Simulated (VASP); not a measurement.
Set up this calculation in VASP 6.6.1, as the native input.

```
Task                               : single point
Functional                         : HSE06
Potentials or basis                : VASP PAW PBE potentials, release 64 (Ga_d, As)
Cutoff                             : 520 eV
k mesh                             : 6 × 6 × 6
Occupations                        : gaussian, width 0.01 eV
Spin                               : no spin polarisation
Dipole correction                  : no
Grid for exact exchange (PRECFOCK) : Normal
Further INCAR settings             : ALGO = Normal; EDIFF = 1e-07; NBANDS = 16
Share of exact exchange            : 0.25
Screening parameter                : 0.2079 1/Å
```

The system is GaAs.

```
CELL_PARAMETERS angstrom
0.00000 2.83309 2.83309
2.84725 0.00000 2.83309
2.84725 2.83309 0.00000
ATOMIC_POSITIONS crystal
Ga 0.00000 0.00000 0.00000
As 0.25000 0.25000 0.25000
```

This cell differs from its parent crystal: uniaxial x strain +0.5%.

The input as run:

POSCAR

```
GaAs
1.0
    0.0000000000      2.8330850953      2.8330850953
    2.8472505207      0.0000000000      2.8330850953
    2.8472505207      2.8330850953      0.0000000000
Ga As
1 1
Direct
    0.0000000000      0.0000000000      0.0000000000
    0.2500000000      0.2500000000      0.2500000000
```

INCAR.step1

```
PREC = Accurate
ENCUT = 520
EDIFF = 1E-5
ISMEAR = 0
SIGMA = 0.01
LREAL = False
LASPH = True
NELM = 100
ALGO = Normal
ISIF = 2
LWAVE = True
LCHARG = False
NBANDS = 16
GGA = PE
KPAR = 4
```

INCAR.step2

```
PREC = Accurate
ENCUT = 520
EDIFF = 1E-7
ISMEAR = 0
SIGMA = 0.01
LREAL = False
LASPH = True
NELM = 100
ALGO = Normal
ISIF = 2
LWAVE = False
LCHARG = False
GGA = PE
LHFCALC = True
HFSCREEN = 0.2079
PRECFOCK = Normal
NBANDS = 16
ISTART = 1
KPAR = 4
```

KPOINTS

```
Automatic mesh
0
Gamma
  6 6 6
```

Potentials or basis: VASP PAW PBE potentials, release 64 (Ga_d, As).

Command:

```console
$ cat potpaw_PBE.64/Ga_d/POTCAR potpaw_PBE.64/As/POTCAR > POTCAR
$ cp INCAR.step1 INCAR
$ mpirun -np 4 vasp_std > vasp.out
$ cp INCAR.step2 INCAR
$ mpirun -np 4 vasp_std > vasp.out
```

It gave:

```yaml
Pressure: 0.1 GPa
Band_gap_on_the_k_mesh: 1.31 eV
```

Caveat: the cell differs from its parent crystal (uniaxial x strain +0.5%); the PAW data sets were made with another functional, which shifts forces and pressure a little.

It took 27 min on 4 MPI ranks on Intel(R) Xeon(R) Platinum 8375C CPU @ 2.90GHz (Ice Lake) (shared host), peak memory 0.29 GiB a rank.
